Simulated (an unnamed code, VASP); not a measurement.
## TiPdSe4 in VASP and in the unnamed code

The input INCAR:

```
SYSTEM = TiPdSe4
PREC = Accurate ; ENCUT = 600
EDIFF = 1E-7 ; ISMEAR = 0
SIGMA = 0.15 ; LREAL = .FALSE.
LASPH = .TRUE. ; NELM = 150
ALGO = Normal ; ISIF = 3
LWAVE = .FALSE. ; LCHARG = .FALSE.
ISPIN = 2 ; MAGMOM = 1 0 0 0 0 0
LORBIT = 11 ; LMAXMIX = 4
GGA = PE ; IBRION = 2
NSW = 36 ; EDIFFG = -0.08
```

Contents of KPOINTS:

```
regular mesh
0
G
  3 3 3
  0 0 0
```

The input POSCAR:

```
TiPdSe4
1.0
   -3.6066641200      3.6066641200      2.8830989100
    3.6066641200     -3.6066641200      2.8830989100
    3.6066641200      3.6066641200     -2.8830989100
Ti Pd Se
1 1 4
Direct
    0.5000000000      0.5000000000      0.0000000000
    0.0000000000      0.0000000000      0.0000000000
    0.4101766300      0.9101766300      0.8203532700
    0.0898233700      0.5898233700      0.1796467300
    0.5898233700      0.4101766300      0.5000000000
    0.9101766300      0.0898233700      0.5000000000
```

Input for the unnamed code:

```yaml
crystal:
  lattice:
    - [-3.60666412, 3.60666412, 2.88309891]
    - [3.60666412, -3.60666412, 2.88309891]
    - [3.60666412, 3.60666412, -2.88309891]
  atoms:
    - { symbol: Ti, position: [0.5, 0.5, 0.0], spin: 1.0 }
    - { symbol: Pd, position: [0.0, 0.0, 0.0] }
    - { symbol: Se, position: [0.41017663, 0.91017663, 0.82035327] }
    - { symbol: Se, position: [0.08982337, 0.58982337, 0.17964673] }
    - { symbol: Se, position: [0.58982337, 0.41017663, 0.5] }
    - { symbol: Se, position: [0.91017663, 0.08982337, 0.5] }
basis:
  ecutwfc: 420
kpoints:
  mp_grid: { grid: [3, 3, 3] }
hamiltonian:
  xc: pbe
scf:
  occupations: { method: gaussian, width: 0.15 }
  lower_state_search: "off"
output:
  forces: true
  stress: true
  eigenvalues: true
  populations: true
magnetization:
  spin_polarized: true
relax:
  adjacent_minimum: "off"
  f_tol: 0.08
  max_steps: 16
  cell: { stress_tol: 0.8 }
```

Change from the starting cell: species swapped into the Ta4CoNi type (I422, No. 97).

Alike in both runs: task relaxation of cell and atoms; functional PBE; k mesh 3 × 3 × 3; occupations gaussian, width 0.15 eV; collinear spin.

```csv
,VASP,unnamed code
version,VASP 6.6.1,unnamed code
potentials or method,"VASP PAW PBE potentials, release 64 (Ti_sv, Pd, Se), cutoff 600 eV","scalar-relativistic, plane waves, PAW"
valence electrons in the cell,46,94
```

|  | VASP | unnamed code | unnamed code less VASP |
| --- | --- | --- | --- |
| gap on the k mesh at the Fermi level, each at its own relaxed structure (eV) | none | none | - |
| net moment per atom (μB) | 0.00 | 0.00 | 0.000 |
| relaxed volume (Å³/atom) | 18.94 | 18.89 | -0.044 |
| relaxed length of the cell vector where the two differ most in proportion (Å) | 5.285 | 5.281 | -0.0043 |

A gap of «none» marks a metal or a gap that the smearing closes. VASP's potentials hold 46 valence electrons a cell and the unnamed code's 94, so a difference there can come from the potentials and not from the codes. The unnamed code's warnings: seeded moment not kept.

The k mesh is coarse, so the values compare programs but aren't converged. Noted on VASP's run: the volume moved by over 15 %.

Cost of the runs:

- unnamed code: 123 s of wall time on 1 thread of an Arm Neoverse V1, started by `dft run input.yaml --threads 1 --pin off --max-ram 2560MiB --backend cpu --events-out ev --progress --plain --runs-dir out`.

Each time is that of a single run on a host shared with other jobs, which can slow it. The unnamed code's time covers its whole relaxation, of 7 steps. The unnamed code was a development build.
